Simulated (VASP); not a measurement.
# Ta2N (P-3m1) in VASP: single point with LDA

Aim: the single point of Ta2N with LDA.

All numbers are computed with VASP 6.6.1; they aren't measurements. Logs are shortened: lines on timing, memory, paths and dates and some standing lists are left out, and cuts for length are marked.

### 1 The cell of the first run

The structure is trigonal, space group P-3m1 (No. 164). Conventional cell: a = 3.113 Å, b = 3.113 Å, c = 4.870 Å, α = 90.00°, β = 90.00°, γ = 120.00°. Ta (site symmetry 3m) has 3 N at 2.17 Å within 2.9 Å. Within 2.9 Å of N (site symmetry -3m) lie 6 Ta at 2.17 Å.

### 2 Single point, LDA

INCAR

```
ALGO = Normal ; EDIFF = 1E-6
ENCUT = 520 ; GGA = CA
ISIF = 2 ; ISMEAR = 0
LASPH = True ; LCHARG = False
LREAL = False ; LWAVE = False
NBANDS = 20 ; NELM = 100
PREC = Accurate ; SIGMA = 0.1
```

KPOINTS

```
k-points
0
Gamma
  15 15 10
```

POSCAR

```
Ta2N
1.0
    3.1128615065     -0.0000000029      0.0000000000
   -1.5564307507      2.6958171445      0.0000000000
    0.0000000000      0.0000000000      4.8698410000
Ta N
2 1
Direct
    0.6666666667      0.3333333333      0.7499151431
    0.3333333333      0.6666666667      0.2500848569
    0.0000000000      0.0000000000      0.0000000000
```

Potentials or basis: VASP PAW LDA potentials, release 64 (Ta_pv, N).

The run is started by

```bash
cat potpaw_LDA.64/Ta_pv/POTCAR potpaw_LDA.64/N/POTCAR > POTCAR
mpirun -np 1 vasp_std > vasp.out
```

OUTCAR:

```text
EDIFF = 1E-6
   ENCUT = 520
   GGA = CA
   ISIF = 2
   ISMEAR = 0
   LASPH = True
   LREAL = False
   NELM = 100
   PREC = Accurate

 ion  position               nearest neighbor table
   1  0.667  0.333  0.750-   3 2.17   3 2.17   3 2.17   2 3.03   2 3.03   2 3.03   2 3.03   2 3.03
                             2 3.03
   2  0.333  0.667  0.250-   3 2.17   3 2.17   3 2.17   1 3.03   1 3.03   1 3.03   1 3.03   1 3.03
                             1 3.03
   3  0.000  0.000  0.000-   1 2.17   2 2.17   2 2.17   1 2.17   1 2.17   2 2.17

  LATTYP: Found a hexagonal cell.
 ALAT       =     3.1128615065
 C/A-ratio  =     1.5644258474

  Lattice vectors:

 A1 = (   3.1128615065,  -0.0000000029,   0.0000000000)
 A2 = (  -1.5564307507,   2.6958171445,   0.0000000000)
 A3 = (   0.0000000000,   0.0000000000,   4.8698410000)

Analysis of symmetry for initial positions (statically):
=====================================================================
 Subroutine PRICEL returns:
 Original cell was already a primitive cell.

 Routine SETGRP: Setting up the symmetry group for a
 hexagonal supercell.

 Subroutine GETGRP returns: Found 12 space group operations
 (whereof 12 operations were pure point group operations)
 out of a pool of 24 trial point group operations.

The static configuration has the point symmetry D_3d.

Analysis of symmetry for dynamics (positions and initial velocities):
=====================================================================
 Subroutine PRICEL returns:
 Original cell was already a primitive cell.

 Routine SETGRP: Setting up the symmetry group for a
 hexagonal supercell.

 Subroutine GETGRP returns: Found 12 space group operations
 (whereof 12 operations were pure point group operations)
 out of a pool of 24 trial point group operations.

The dynamic configuration has the point symmetry D_3d.

 Subroutine INISYM returns: Found 12 space group operations
 (whereof 12 operations are pure point group operations),
 and found     1 'primitive' translations

----------------------------------------------------------------------------------------

                                     Primitive cell

  volume of cell :      40.8663

  direct lattice vectors                    reciprocal lattice vectors
     3.112861506 -0.000000003  0.000000000     0.321247829  0.185472520  0.000000000
    -1.556430751  2.695817144  0.000000000     0.000000000  0.370945041  0.000000000
     0.000000000  0.000000000  4.869841000     0.000000000  0.000000000  0.205345513

  length of vectors
     3.112861506  3.112861506  4.869841000     0.370945041  0.370945041  0.205345513

  position of ions in fractional coordinates (direct lattice)
     0.666666667  0.333333333  0.749915143
     0.333333333  0.666666667  0.250084857
     0.000000000  0.000000000  0.000000000

  ion indices of the primitive-cell ions
   primitive index   ion index
                 1           1
                 2           2
                 3           3

----------------------------------------------------------------------------------------

 KPOINTS: k-points

Automatic generation of k-mesh.
 Grid dimensions read from file:
 generate k-points for:   15   15   10

 Generating k-lattice:

  Cartesian coordinates                     Fractional coordinates (reciprocal lattice)
     0.021416522  0.012364835  0.000000000     0.066666667  0.000000000  0.000000000
     0.000000000  0.024729669  0.000000000     0.000000000  0.066666667  0.000000000
     0.000000000  0.000000000  0.020534551     0.000000000  0.000000000  0.100000000

  Length of vectors
     0.024729669  0.024729669  0.020534551

  Shift w.r.t. Gamma in fractional coordinates (k-lattice)
     0.000000000  0.000000000  0.000000000

 Subroutine IBZKPT returns following result:
 ===========================================

 Found    238 irreducible k-points:

 Following reciprocal coordinates:
            Coordinates               Weight
  0.000000  0.000000  0.000000      1.000000
  0.066667  0.000000  0.000000      6.000000
  0.133333  0.000000  0.000000      6.000000
  0.200000  0.000000  0.000000      6.000000
  0.266667  0.000000  0.000000      6.000000
  0.333333 -0.000000  0.000000      6.000000
[... 16 lines left out ...]
  0.333333  0.200000  0.000000     12.000000
  0.400000  0.200000  0.000000      6.000000
 [... further k-points ...]
   k-points           NKPTS =    238   k-points in BZ     NKDIM =    238   number of bands    NBANDS=     20
   number of dos      NEDOS =    301   number of ions     NIONS =      3
   total plane-waves  NPLWV =  20736
   dimension x,y,z NGX =    24 NGY =   24 NGZ =   36
   dimension x,y,z NGXF=    48 NGYF=   48 NGZF=   72
   ions per type =               2   1
   NGX,Y,Z   is equivalent  to a cutoff of  12.82, 12.82, 12.29 a.u.
   NGXF,Y,Z  is equivalent  to a cutoff of  25.63, 25.63, 24.58 a.u.
 SYSTEM =  unknown system
   PREC   = accura    normal or accurate (medium, high low for compatibility)
   ISTART =      0    job   : 0-new  1-cont  2-samecut
   ICHARG =      2    charge: 1-file 2-atom 10-const
   ISPIN  =      1    spin polarized calculation?
   LNONCOLLINEAR =      F non collinear calculations
   LSORBIT =      F    spin-orbit coupling
   LASPH  =      T    aspherical Exc in radial PAW
   ENCUT  =  520.0 eV  38.22 Ry    6.18 a.u.   5.79  5.79  9.05*2*pi/ulx,y,z
   NELM   =    100;   NELMIN=  2; NELMDL= -5     # of ELM steps
   EDIFF  = 0.1E-05   stopping-criterion for ELM
   LREAL  =      F    real-space projection
   EDIFFG = 0.1E-04   stopping-criterion for IOM
   NSW    =      0    number of steps for IOM
   IBRION =     -1    ionic relax: 0-MD 1-quasi-New 2-CG
   NFREE  =      0    steps in history (QN), initial steepest desc. (CG)
   ISIF   =      2    stress and relaxation
   ISYM   =      2    0-nonsym 1-usesym 2-fastsym
   POTIM  = 0.5000    time-step for ionic-motion
   TEBEG  =    0.0;   TEEND  =   0.0 temperature during run
   PSTRESS=    0.0 pullay stress
   NELECT =      27.0000    total number of electrons
   NUPDOWN=      -1.0000    fix difference up-down
   EMIN   =  10.00;   EMAX   =-10.00  energy-range for DOS
   EFERMI =   0.00;   METHOD = LEGACY
   ISMEAR =     0;   SIGMA  =   0.10  broadening in eV -4-tet -1-fermi 0-gaus
   EFERMI_NEDOS =   21; number of points for ismear=-14 and -15
   IALGO  =     38    algorithm
   IMIX   =      4    mixing-type and parameters
     AMIX     =   0.40;   BMIX     =  1.00
     AMIX_MAG =   1.60;   BMIX_MAG =  1.00
  volume/ion in A,a.u.               =      13.62        91.93
  Fermi-wavevector in a.u.,A,eV,Ry     =   1.425852  2.694469 27.661374  2.033054
  Thomas-Fermi vector in A             =   2.546192
   LORBIT       =      0    0 simple, 1 ext, 2 COOP (PROOUT), +10 PAW based schemes
   GGA     = CA    functional components
   LHFCALC =     F    Hartree Fock is set to
   AEXX    =    0.0000 exact exchange contribution
   IVDW    =     0    specifies the selected vdW correction
   LEPSILON=     F    determine dielectric tensor
   LRPA    =     F    only Hartree local field effects (RPA)
 non-spin polarized calculation
 Gauss-broadening in eV      SIGMA  =   0.10
  energy-cutoff  :      520.00
  volume of cell :       40.87
 maximum number of plane-waves:      1114
   NGX = 11   NGY = 11   NGZ = 19

 number of electron      27.0000005 magnetization

 Free energy of the ion-electron system (eV)
  ---------------------------------------------------
  ext. energy  EPLUGINS =         0.00000000
  ---------------------------------------------------
  free energy    TOTEN  =       -37.58665558 eV

  energy without entropy =      -37.58096101  energy(sigma->0) =      -37.58380830

 E-fermi :   7.3043     XC(G=0): -13.0384

 val. band max:        7.2960100896   @ k =   0.4667   0.0000   0.5000
 cond. band min:       7.3190955437   @ k =  -0.0000   0.4000   0.4000
 fundamental gap:      0.0230854541
 Fermi energy:         7.3042597417

 k-point     1 :       0.0000    0.0000    0.0000
  band No.  band energies     occupation
      1     -28.1795      2.00000
      2     -27.4511      2.00000
      3     -27.4511      2.00000
      4     -27.3249      2.00000
      5     -27.3249      2.00000
      6     -27.1973      2.00000
[... 12 lines left out ...]
     19       8.5968      0.00000
     20      12.3366      0.00000

 k-point     2 :       0.0667    0.0000    0.0000
  band No.  band energies     occupation
      1     -28.1663      2.00000
      2     -27.4782      2.00000
      3     -27.4613      2.00000
      4     -27.3518      2.00000
      5     -27.3268      2.00000
      6     -27.2027      2.00000
[... 12 lines left out ...]
     19       8.9012      0.00000
     20      12.3647      0.00000

 k-point     3 :       0.1333    0.0000    0.0000
  band No.  band energies     occupation
      1     -28.1280      2.00000
      2     -27.5551      2.00000
      3     -27.4886      2.00000
      4     -27.4259      2.00000
      5     -27.3333      2.00000
      6     -27.2192      2.00000
[... 12 lines left out ...]
     19       9.8438      0.00000
     20      12.2507      0.00000

 k-point     4 :       0.2000    0.0000    0.0000
  band No.  band energies     occupation
      1     -28.0689      2.00000
      2     -27.6689      2.00000
      3     -27.5301      2.00000
      4     -27.5265      2.00000
      5     -27.3451      2.00000
      6     -27.2469      2.00000
[... 12 lines left out ...]
     19      10.9442      0.00000
     20      11.9774      0.00000

 k-point     5 :       0.2667    0.0000    0.0000
  band No.  band energies     occupation
      1     -27.9980      2.00000
      2     -27.7965      2.00000
      3     -27.6432      2.00000
      4     -27.5677      2.00000
      5     -27.3605      2.00000
      6     -27.2857      2.00000
[... 12 lines left out ...]
     19      11.6121      0.00000
     20      12.1208      0.00000
[... 353 lines left out ...]
      6     -27.3461      2.00000
[... 12 lines left out ...]
     19      12.3574      0.00000
     20      12.5222      0.00000

 k-point    22 :       0.2667    0.2000    0.0000
  band No.  band energies     occupation
      1     -27.9764      2.00000
      2     -27.8449      2.00000
      3     -27.7797      2.00000
      4     -27.6416      2.00000
      5     -27.5065      2.00000
      6     -27.3986      2.00000
[... 12 lines left out ...]
     19      12.2402      0.00000
     20      12.7311      0.00000

 k-point    23 :       0.3333    0.2000    0.0000
  band No.  band energies     occupation
      1     -28.0253      2.00000
      2     -27.8420      2.00000
      3     -27.7312      2.00000
      4     -27.6896      2.00000
      5     -27.5304      2.00000
      6     -27.4525      2.00000
[... 12 lines left out ...]
     19      11.8105      0.00000
     20      13.0790      0.00000

 k-point    24 :       0.4000    0.2000    0.0000
  band No.  band energies     occupation
      1     -28.0435      2.00000
      2     -27.8312      2.00000
      3     -27.7473      2.00000
      4     -27.6744      2.00000
      5     -27.5365      2.00000
      6     -27.4815      2.00000
[... 12 lines left out ...]
     19      11.5353      0.00000
     20      13.2896      0.00000

 [... further k-points ...]
[... 5 lines left out ...]
  --------------------------------------------------------------------------------------
  -------------------------------------------------------------------------------------
  Total       -2.9416183     -2.9416183     -3.3916098     -0.0000000      0.0000000     -0.0000000
  in kB     -115.3272372   -115.3272372   -132.9693213     -0.0000000      0.0000000     -0.0000000
  external PRESSURE =    -121.2079319 kB  Pullay stress =       0.0000000 kB

 VOLUME and BASIS-vectors are now :
 -----------------------------------------------------------------------------
  energy-cutoff  :      520.00
  volume of cell :       40.87
      direct lattice vectors                 reciprocal lattice vectors
     3.112861506 -0.000000003  0.000000000     0.321247829  0.185472520  0.000000000
    -1.556430751  2.695817144  0.000000000     0.000000000  0.370945041  0.000000000
     0.000000000  0.000000000  4.869841000     0.000000000  0.000000000  0.205345513

 POSITION                                       TOTAL-FORCE (eV/Angst)
 -----------------------------------------------------------------------------------
      1.55643      0.89861      3.65197        -0.000000      0.000000     -0.043444
      0.00000      1.79721      1.21787         0.000000     -0.000000      0.043444
      0.00000      0.00000      0.00000        -0.000000      0.000000      0.000000
 -----------------------------------------------------------------------------------
    total drift:                               -0.000000      0.000000      0.000000

  FREE ENERGIE OF THE ION-ELECTRON SYSTEM (eV)
  ---------------------------------------------------
  free  energy   TOTEN  =       -37.5866555827 eV

  energy  without entropy=      -37.5809610080  energy(sigma->0) =      -37.58380830
```

It took 1.8 min on 1 thread of Intel Xeon Platinum 8259CL at 2.50GHz (Skylake/Cascade Lake), shared host; peak memory 0.27 GiB.

Results:

```yaml
Free_energy: -37.5867 eV
Pressure: -12.1 GPa
Largest_force: 0.043 eV/Å
Band_gap_on_the_k_mesh: zero (an odd number of electrons rules out a gap without spin polarisation)
```

Forces on the atoms (eV/Å):
```
Ta   0.000  0.000 -0.043
Ta   0.000  0.000  0.043
N    0.000  0.000  0.000
```

Caveat: the cell stands under tension; spin-orbit coupling is left out, which moves the levels of the heavy elements.

The gap in the log of VASP goes by the Fermi energy; the results here count the filled bands.